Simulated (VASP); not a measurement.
# AlGaN2 (P-4m2) in VASP: further runs

The runs below take AlGaN2 through single point, with LDA.

Everything below comes from runs of VASP 6.6.1. Logs are shortened: lines on timing, memory, paths and dates and some standing lists are left out, and cuts for length are marked.

## 1. The cell of the first run

It takes space group P-4m2 (No. 115, tetragonal). Conventional cell: a = 3.115 Å, b = 3.115 Å, c = 4.384 Å, α = 90.00°, β = 90.00°, γ = 90.00°. Within 2.5 Å of Al (site symmetry -4m2) lie 4 N at 1.88 Å. Within 2.6 Å of Ga (site symmetry -4m2) lie 4 N at 1.93 Å. N (site symmetry 2mm) has 2 Al at 1.88 Å and 2 Ga at 1.93 Å within 2.5 Å. Within 2.5 Å of N (site symmetry 2mm) lie 2 Al at 1.88 Å and 2 Ga at 1.93 Å.

## 2. Single point, LDA

INCAR reads:

```
SYSTEM = AlGaN2
PREC     = Accurate       ! precision mode
ENCUT    = 520            ! plane-wave cutoff, eV
EDIFF    = 1E-7           ! SCF threshold, eV
ISMEAR   = 0              ! smearing method
SIGMA    = 0.05           ! smearing width, eV
LREAL    = .FALSE.        ! projectors in reciprocal space
LASPH    = .TRUE.         ! aspherical terms in the spheres
NELM     = 60             ! most SCF steps
ALGO     = Normal         ! electronic algorithm
ISIF     = 2              ! what is computed and relaxed
LWAVE    = .FALSE.        ! write WAVECAR
LCHARG   = .FALSE.        ! write CHGCAR
GGA      = CA             ! functional
NBANDS   = 36             ! bands
```

KPOINTS reads:

```
regular mesh
0
G
  8 6 4
  0 0 0
```

POSCAR reads:

```
AlGaN2
1.0
   -3.1152864669      0.0000000000      0.0000000000
    0.0000000000      0.0000000000     -4.3843302008
    0.0000000000     -6.2305729338      0.0000000000
Al Ga N
2 2 4
Direct
    0.5000000000      0.5000000000      0.2500000000
    0.5000000000      0.5000000000      0.7500000000
    1.0000000000      0.0000000000      0.5000000000
    1.0000000000      0.0000000000      0.0000000000
    0.5000000000      0.2599486746      0.5000000000
    0.5000000000      0.2599486746      0.0000000000
    0.0000000000      0.7400513254      0.2500000000
    0.0000000000      0.7400513254      0.7500000000
```

Potentials or basis: VASP PAW LDA potentials, release 64 (Al, Ga_d, N).

Command:

```bash
$ cat potpaw_LDA.64/Al/POTCAR potpaw_LDA.64/Ga_d/POTCAR potpaw_LDA.64/N/POTCAR > POTCAR
$ mpirun -np 1 vasp_std > vasp.out
```

OUTCAR:

```text
SYSTEM = AlGaN2
   PREC = Accurate
   ENCUT = 520
   EDIFF = 1E-7
   ISMEAR = 0
   LREAL = .FALSE.
   LASPH = .TRUE.
   NELM = 60
   ISIF = 2
   GGA = CA

 ion  position               nearest neighbor table
   1  0.500  0.500  0.250-   5 1.88   6 1.88   7 1.88   7 1.88   3 3.11   3 3.11   4 3.11   3 3.11
                             4 3.11   4 3.11   3 3.11   4 3.11   2 3.12   2 3.12
   2  0.500  0.500  0.750-   5 1.88   6 1.88   8 1.88   8 1.88   3 3.11   3 3.11   4 3.11   3 3.11
                             4 3.11   4 3.11   3 3.11   4 3.11   1 3.12   1 3.12
   3  0.000  0.000  0.500-   5 1.93   7 1.93   8 1.93   5 1.93   1 3.11   1 3.11   2 3.11   1 3.11
                             2 3.11   2 3.11   1 3.11   2 3.11
   4  0.000  0.000  0.000-   6 1.93   7 1.93   8 1.93   6 1.93   1 3.11   1 3.11   2 3.11   1 3.11
                             2 3.11   2 3.11   1 3.11   2 3.11
   5  0.500  0.260  0.500-   1 1.88   2 1.88   3 1.93   3 1.93
   6  0.500  0.260  0.000-   1 1.88   2 1.88   4 1.93   4 1.93
   7  0.000  0.740  0.250-   1 1.88   1 1.88   4 1.93   3 1.93
   8  0.000  0.740  0.750-   2 1.88   2 1.88   4 1.93   3 1.93

  LATTYP: Found a simple orthorhombic cell.
 ALAT       =     3.1152864669
 B/A-ratio  =     1.4073602050
 C/A-ratio  =     2.0000000000

  Lattice vectors:

 A1 = (  -3.1152864669,   0.0000000000,   0.0000000000)
 A2 = (   0.0000000000,   0.0000000000,  -4.3843302008)
 A3 = (   0.0000000000,  -6.2305729338,   0.0000000000)

Analysis of symmetry for initial positions (statically):
=====================================================================
 Subroutine PRICEL returns following result:

  LATTYP: Found a simple tetragonal cell.
 ALAT       =     3.1152864669
 C/A-ratio  =     1.4073602050

  Lattice vectors:

 A1 = (   3.1152864669,   0.0000000000,   0.0000000000)
 A2 = (   0.0000000000,  -3.1152864669,   0.0000000000)
 A3 = (   0.0000000000,   0.0000000000,  -4.3843302008)

   2 primitive cells build up your supercell.

 Routine SETGRP: Setting up the symmetry group for a
 simple orthorhombic supercell.

 Subroutine GETGRP returns: Found  4 space group operations
 (whereof  4 operations were pure point group operations)
 out of a pool of  8 trial point group operations.

The static configuration has the point symmetry C_2v.

Analysis of symmetry for dynamics (positions and initial velocities):
=====================================================================
 Subroutine PRICEL returns following result:

  LATTYP: Found a simple tetragonal cell.
 ALAT       =     3.1152864669
 C/A-ratio  =     1.4073602050

  Lattice vectors:

 A1 = (   3.1152864669,   0.0000000000,   0.0000000000)
 A2 = (   0.0000000000,  -3.1152864669,   0.0000000000)
 A3 = (   0.0000000000,   0.0000000000,  -4.3843302008)

   2 primitive cells build up your supercell.

 Routine SETGRP: Setting up the symmetry group for a
 simple orthorhombic supercell.

 Subroutine GETGRP returns: Found  4 space group operations
 (whereof  4 operations were pure point group operations)
 out of a pool of  8 trial point group operations.

The dynamic configuration has the point symmetry C_2v.

 Subroutine INISYM returns: Found  4 space group operations
 (whereof  4 operations are pure point group operations),
 and found     2 'primitive' translations

----------------------------------------------------------------------------------------

                                     Primitive cell

  volume of cell :      42.5500

  direct lattice vectors                    reciprocal lattice vectors
     3.115286467  0.000000000  0.000000000     0.320997767  0.000000000  0.000000000
     0.000000000 -3.115286467  0.000000000     0.000000000 -0.320997767  0.000000000
     0.000000000  0.000000000 -4.384330201     0.000000000  0.000000000 -0.228085011

  length of vectors
     3.115286467  3.115286467  4.384330201     0.320997767  0.320997767  0.228085011

  position of ions in fractional coordinates (direct lattice)
     0.500000000  0.500000000  0.500000000
     0.000000000  0.000000000  0.000000000
     0.500000000  0.000000000  0.259948675
     0.000000000  0.500000000  0.740051325

  ion indices of the primitive-cell ions
   primitive index   ion index
                 1           1
                 2           3
                 3           5
                 4           7

----------------------------------------------------------------------------------------

 KPOINTS: regular mesh

Automatic generation of k-mesh.
 Grid dimensions read from file:
 generate k-points for:    8    6    4

 Generating k-lattice:

  Cartesian coordinates                     Fractional coordinates (reciprocal lattice)
    -0.040124721  0.000000000  0.000000000     0.125000000  0.000000000  0.000000000
     0.000000000  0.000000000 -0.038014168     0.000000000  0.166666667  0.000000000
     0.000000000 -0.040124721  0.000000000     0.000000000  0.000000000  0.250000000

  Length of vectors
     0.040124721  0.038014168  0.040124721

  Shift w.r.t. Gamma in fractional coordinates (k-lattice)
     0.000000000  0.000000000  0.000000000

 Subroutine IBZKPT returns following result:
 ===========================================

 Found     60 irreducible k-points:

 Following reciprocal coordinates:
            Coordinates               Weight
  0.000000  0.000000  0.000000      1.000000
  0.125000  0.000000  0.000000      2.000000
  0.250000  0.000000  0.000000      2.000000
  0.375000  0.000000  0.000000      2.000000
  0.500000  0.000000  0.000000      1.000000
  0.000000  0.166667  0.000000      2.000000
[... 16 lines left out ...]
  0.250000  0.000000  0.250000      4.000000
  0.375000  0.000000  0.250000      4.000000
 [... further k-points ...]
   k-points           NKPTS =     60   k-points in BZ     NKDIM =     60   number of bands    NBANDS=     36
   number of dos      NEDOS =    301   number of ions     NIONS =      8
   total plane-waves  NPLWV =  41472
   dimension x,y,z NGX =    24 NGY =   36 NGZ =   48
   dimension x,y,z NGXF=    48 NGYF=   72 NGZF=   96
   ions per type =               2   2   4
   NGX,Y,Z   is equivalent  to a cutoff of  12.81, 13.65, 12.81 a.u.
   NGXF,Y,Z  is equivalent  to a cutoff of  25.61, 27.30, 25.61 a.u.
 SYSTEM =  AlGaN2
   PREC   = accura    normal or accurate (medium, high low for compatibility)
   ISTART =      0    job   : 0-new  1-cont  2-samecut
   ICHARG =      2    charge: 1-file 2-atom 10-const
   ISPIN  =      1    spin polarized calculation?
   LNONCOLLINEAR =      F non collinear calculations
   LSORBIT =      F    spin-orbit coupling
   LASPH  =      T    aspherical Exc in radial PAW
   ENCUT  =  520.0 eV  38.22 Ry    6.18 a.u.   5.79  8.15 11.58*2*pi/ulx,y,z
   NELM   =     60;   NELMIN=  2; NELMDL= -5     # of ELM steps
   EDIFF  = 0.1E-06   stopping-criterion for ELM
   LREAL  =      F    real-space projection
   EDIFFG = 0.1E-05   stopping-criterion for IOM
   NSW    =      0    number of steps for IOM
   IBRION =     -1    ionic relax: 0-MD 1-quasi-New 2-CG
   NFREE  =      0    steps in history (QN), initial steepest desc. (CG)
   ISIF   =      2    stress and relaxation
   ISYM   =      2    0-nonsym 1-usesym 2-fastsym
   POTIM  = 0.5000    time-step for ionic-motion
   TEBEG  =    0.0;   TEEND  =   0.0 temperature during run
   PSTRESS=    0.0 pullay stress
   NELECT =      52.0000    total number of electrons
   NUPDOWN=      -1.0000    fix difference up-down
   EMIN   =  10.00;   EMAX   =-10.00  energy-range for DOS
   EFERMI =   0.00;   METHOD = LEGACY
   ISMEAR =     0;   SIGMA  =   0.05  broadening in eV -4-tet -1-fermi 0-gaus
   EFERMI_NEDOS =   21; number of points for ismear=-14 and -15
   IALGO  =     38    algorithm
   IMIX   =      4    mixing-type and parameters
     AMIX     =   0.40;   BMIX     =  1.00
     AMIX_MAG =   1.60;   BMIX_MAG =  1.00
  volume/ion in A,a.u.               =      10.64        71.79
  Fermi-wavevector in a.u.,A,eV,Ry     =   1.389205  2.625216 26.257738  1.929889
  Thomas-Fermi vector in A             =   2.513258
   LORBIT       =      0    0 simple, 1 ext, 2 COOP (PROOUT), +10 PAW based schemes
   GGA     = CA    functional components
   LHFCALC =     F    Hartree Fock is set to
   AEXX    =    0.0000 exact exchange contribution
   IVDW    =     0    specifies the selected vdW correction
   LEPSILON=     F    determine dielectric tensor
   LRPA    =     F    only Hartree local field effects (RPA)
 non-spin polarized calculation
 Gauss-broadening in eV      SIGMA  =   0.05
  energy-cutoff  :      520.00
  volume of cell :       85.10
 maximum number of plane-waves:      2316
 NGX is ok and might be reduce to    24
   NGX = 11   NGY = 17   NGZ = 23

 number of electron      51.9999987 magnetization

 Free energy of the ion-electron system (eV)
  ---------------------------------------------------
  ext. energy  EPLUGINS =         0.00000000
  ---------------------------------------------------
  free energy    TOTEN  =       -60.63065386 eV

  energy without entropy =      -60.63065386  energy(sigma->0) =      -60.63065386

 E-fermi :   5.9271     XC(G=0): -11.8467

 val. band max:        5.6591279041   @ k =   0.0000   0.0000   0.0000
 cond. band min:       8.7254186307   @ k =   0.0000   0.0000   0.0000
 fundamental gap:      3.0662907265
 Fermi energy:         5.9271083654

 k-point     1 :       0.0000    0.0000    0.0000
  band No.  band energies     occupation
      1      -9.8939      2.00000
      2      -8.7083      2.00000
      3      -8.5714      2.00000
      4      -8.4601      2.00000
      5      -7.4305      2.00000
      6      -7.4305      2.00000
[... 28 lines left out ...]
     35      16.8111      0.00000
     36      16.9432      0.00000

 k-point     2 :       0.1250    0.0000    0.0000
  band No.  band energies     occupation
      1      -9.7543      2.00000
      2      -8.6635      2.00000
      3      -8.5274      2.00000
      4      -8.4579      2.00000
      5      -7.4402      2.00000
      6      -7.4276      2.00000
[... 28 lines left out ...]
     35      16.4944      0.00000
     36      16.5703      0.00000
[... 817 lines left out ...]
     35      16.5692      0.00000
     36      16.8916      0.00000

 k-point    24 :       0.3750    0.0000    0.2500
  band No.  band energies     occupation
      1      -8.8661      2.00000
      2      -8.5114      2.00000
      3      -8.4803      2.00000
      4      -8.4131      2.00000
      5      -7.4228      2.00000
      6      -7.4021      2.00000
[... 28 lines left out ...]
     35      15.9260      0.00000
     36      16.8066      0.00000

 [... further k-points ...]
[... 5 lines left out ...]
  --------------------------------------------------------------------------------------
  -------------------------------------------------------------------------------------
  Total        0.4516433      0.4516563      0.4572310      0.0000000      0.0000000      0.0000000
  in kB        8.5030932      8.5033378      8.6082933      0.0000000      0.0000000      0.0000000
  external PRESSURE =       8.5382414 kB  Pullay stress =       0.0000000 kB

 VOLUME and BASIS-vectors are now :
 -----------------------------------------------------------------------------
  energy-cutoff  :      520.00
  volume of cell :       85.10
      direct lattice vectors                 reciprocal lattice vectors
    -3.115286467  0.000000000  0.000000000    -0.320997767  0.000000000  0.000000000
     0.000000000  0.000000000 -4.384330201     0.000000000  0.000000000 -0.228085011
     0.000000000 -6.230572934  0.000000000     0.000000000 -0.160498884  0.000000000

 POSITION                                       TOTAL-FORCE (eV/Angst)
 -----------------------------------------------------------------------------------
     -1.55764     -1.55764     -2.19217        -0.000000     -0.000000     -0.000002
     -1.55764     -4.67293     -2.19217        -0.000000     -0.000000     -0.000002
      0.00000     -3.11529      0.00000         0.000000     -0.000000     -0.000014
      0.00000      0.00000      0.00000         0.000000     -0.000000     -0.000014
     -1.55764     -3.11529     -1.13970         0.000000     -0.000000     -0.030796
     -1.55764      0.00000     -1.13970         0.000000     -0.000000     -0.030796
      0.00000     -1.55764     -3.24463        -0.000000      0.000000      0.030812
      0.00000     -4.67293     -3.24463        -0.000000      0.000000      0.030812
 -----------------------------------------------------------------------------------
    total drift:                               -0.000000      0.000000     -0.000011

  FREE ENERGIE OF THE ION-ELECTRON SYSTEM (eV)
  ---------------------------------------------------
  free  energy   TOTEN  =       -60.6306538599 eV

  energy  without entropy=      -60.6306538599  energy(sigma->0) =      -60.63065386
```

Wall time 6.2 min (1 thread of AMD EPYC 7R13, shared host); peak memory 0.24 GiB.

Results:

```yaml
Free_energy: -60.6307 eV
Pressure: 0.9 GPa
Largest_force: 0.031 eV/Å
Band_gap_on_the_k_mesh: 3.07 eV
```

Forces on the atoms (eV/Å):
```
Al   0.000  0.000  0.000
Al   0.000  0.000  0.000
Ga   0.000  0.000  0.000
Ga   0.000  0.000  0.000
N    0.000  0.000 -0.031
N    0.000  0.000 -0.031
N    0.000  0.000  0.031
N    0.000  0.000  0.031
```

Levels at points of the mesh, in eV from the valence-band top:
```tsv
k point	band 24	band 25	band 26	band 27	band 28	band 29
(0.00, 0.00, 0.00)	-0.22	0.00	0.00	3.07	3.49	7.18
(0.50, 0.00, 0.00)	-2.32	-1.00	-0.73	3.24	3.24	6.36
(0.00, 0.50, 0.00)	-0.89	-0.62	-0.60	5.31	5.33	5.44
(0.50, 0.50, 0.00)	-0.89	-0.62	-0.60	5.33	6.16	6.16
(0.00, 0.00, 0.50)	-0.96	-0.15	-0.15	4.80	4.80	5.35
(0.50, 0.00, 0.50)	-2.18	-2.12	-2.12	5.01	5.01	5.24
(0.00, 0.50, 0.50)	-1.00	-0.82	-0.82	5.92	5.92	6.51
(0.50, 0.50, 0.50)	-1.54	-1.47	-1.47	6.85	6.85	7.11
```

## 3. Single point, LDA

INCAR reads:

```
PREC = Accurate
ENCUT = 910
EDIFF = 1E-6
ISMEAR = 0
SIGMA = 0.02
LREAL = False
LASPH = True
NELM = 120
ALGO = Normal
ISIF = 2
LWAVE = False
LCHARG = False
GGA = CA
NBANDS = 21
GGA_COMPAT = False
```

KPOINTS reads:

```
Automatic mesh
0
Gamma
  8 8 6
```

POSCAR reads:

```
AlGaN2
1.0
    3.1152864669      0.0000000000      0.0000000000
    0.0000000000      3.1152864669      0.0000000000
    0.0000000000      0.0000000000      4.2966435968
Al Ga N
1 1 2
Direct
    0.5000000000      0.5000000000      0.5000000000
    0.0000000000      0.0000000000      0.0000000000
    0.5000000000      0.0000000000      0.7396592690
    0.0000000000      0.5000000000      0.2603407310
```

Potentials or basis: VASP PAW LDA potentials, release 64 (Al, Ga_d, N_h).

Command:

```bash
$ cat potpaw_LDA.64/Al/POTCAR potpaw_LDA.64/Ga_d/POTCAR potpaw_LDA.64/N_h/POTCAR > POTCAR
$ mpirun -np 1 vasp_std > vasp.out
```

Wall time 44 s (1 thread of Intel Xeon Platinum 8488C (Sapphire Rapids), shared host); peak memory 0.25 GiB.

The run converged. Its results:

```
Free energy            : -30.3004 eV
Pressure               : 5.0 GPa
Largest force          : 0.029 eV/Å
Band gap on the k mesh : 3.24 eV, direct
```

Forces in eV/Å, atoms in the order of the input:
```
Al   0.000  0.000  0.000
Ga   0.000  0.000  0.000
N    0.000  0.000 -0.029
N    0.000  0.000  0.029
```

Stress tensor (GPa, compression positive):
```
4.22 0.00 0.00
0.00 4.22 0.00
0.00 0.00 6.58
```

Levels at points of the mesh, in eV from the valence-band top:
```
           k point  band 10  band 11  band 12  band 13  band 14  band 15  band 16  band 17
(0.00, 0.00, 0.00)    -2.54    -0.16     0.00     0.00     3.24     3.47     7.50    11.49
(0.50, 0.00, 0.00)    -2.99    -2.87    -1.08    -0.81     7.22     7.43     7.97     8.53
(0.50, 0.50, 0.00)    -2.33    -2.31    -2.31    -2.29     3.32     3.32     6.63     8.93
(0.00, 0.00, 0.50)    -1.70    -1.70    -1.09    -1.09     5.45     5.63     8.17     9.24
(0.50, 0.00, 0.50)    -1.05    -0.83    -0.66    -0.50     5.51     6.84     9.33     9.65
(0.50, 0.50, 0.50)    -4.21    -3.41    -3.41    -3.40     6.37     6.37     9.31    10.95
```

Caveat: the cutoff is under 1.25 times the usual one of these potentials, so pressure, stress and relaxed cells hold a basis-set (Pulay) error.

## 4. Single point, LDA

INCAR reads:

```
SYSTEM = AlGaN2
PREC = Accurate ; ENCUT = 910
EDIFF = 1E-6 ; ISMEAR = 0
SIGMA = 0.02 ; LREAL = .False.
LASPH = .True. ; NELM = 120
ALGO = Normal ; ISIF = 2
LWAVE = .False. ; LCHARG = .False.
NBANDS = 21 ; GGA_COMPAT = .False.
```

KPOINTS reads:

```
regular mesh
0
Gamma
  8 8 6
  0 0 0
```

POSCAR reads:

```
AlGaN2
1.0
    3.1152864669      0.0000000000      0.0000000000
    0.0000000000      3.1152864669      0.0000000000
    0.0000000000      0.0000000000      4.1212703887
Al Ga N
1 1 2
Direct
    0.5000000000      0.5000000000      0.5000000000
    0.0000000000      0.0000000000      0.0000000000
    0.5000000000      0.0000000000      0.7387284967
    0.0000000000      0.5000000000      0.2612715033
```

Command:

```bash
$ cat potpaw_LDA.64/Al/POTCAR potpaw_LDA.64/Ga_d/POTCAR potpaw_LDA.64/N_h/POTCAR > POTCAR
$ mpirun -np 1 vasp_std > vasp.out
```

It took 52 s on 1 thread of AMD EPYC 9R14 (Zen 4), shared host; peak memory 0.22 GiB.

The run converged. Its results:

| Property | Result |
| --- | --- |
| Free energy | -30.1635 eV |
| Pressure | 14.9 GPa |
| Largest force | 0.026 eV/Å |
| Band gap on the k mesh | 3.44 eV, direct |

Forces in eV/Å, atoms in the order of the input:
```
Al   0.000  0.000  0.000
Ga   0.000  0.000  0.000
N    0.000  0.000 -0.026
N    0.000  0.000  0.026
```

Stress tensor (GPa, compression positive):
```
12.90  0.00  0.00
 0.00 12.90  0.00
 0.00  0.00 18.78
```

Levels at points of the mesh, in eV from the valence-band top:
```
           k point  band 10  band 11  band 12  band 13  band 14  band 15  band 16  band 17
(0.00, 0.00, 0.00)    -2.83    -0.06     0.00     0.00     3.44     3.59     7.30    11.91
(0.50, 0.00, 0.00)    -2.90    -2.71    -1.24    -1.00     7.25     7.75     7.86     8.68
(0.50, 0.50, 0.00)    -2.24    -2.24    -2.23    -2.20     3.49     3.49     7.21     9.31
(0.00, 0.00, 0.50)    -1.88    -1.88    -1.21    -1.21     5.75     6.04     8.37     9.26
(0.50, 0.00, 0.50)    -1.21    -0.79    -0.70    -0.28     5.81     7.05     9.62     9.96
(0.50, 0.50, 0.50)    -4.40    -3.56    -3.56    -3.50     6.82     6.82     9.82    10.98
```

Caveat: the cutoff is under 1.25 times the usual one of these potentials, so pressure, stress and relaxed cells hold a basis-set (Pulay) error.

## 5. Summary

| potentials or basis | cell | k mesh | cutoff (eV) | smearing | second run | gap on the mesh (eV) | pressure (GPa) | largest force (eV/Å) |
| --- | --- | --- | --- | --- | --- | --- | --- | --- |
| VASP PAW LDA potentials, release 64 (Al, Ga_d, N) | a = 3.115, b = 4.384, c = 6.231 Å, 8 atoms | 8 × 6 × 4 | 520 | gaussian 0.05 eV | - | 3.07 | 0.9 | 0.03 |
| VASP PAW LDA potentials, release 64 (Al, Ga_d, N_h) | a = 3.115, b = 3.115, c = 4.297 Å, 4 atoms | 8 × 8 × 6 | 910 | gaussian 0.02 eV | hard_potentials | 3.24 | 5.0 | 0.03 |
| VASP PAW LDA potentials, release 64 (Al, Ga_d, N_h) | a = 3.115, b = 3.115, c = 4.121 Å, 4 atoms | 8 × 8 × 6 | 910 | gaussian 0.02 eV | hard_potentials | 3.44 | 14.9 | 0.03 |

Alike in all rows: task single point; level LDA; no spin polarisation.

Caveats: the cutoff is under 1.25 times the usual one of these potentials, so pressure, stress and relaxed cells hold a basis-set (Pulay) error (some runs).

Total energies depend on the potentials used, so only differences within one code and one set of settings carry meaning.
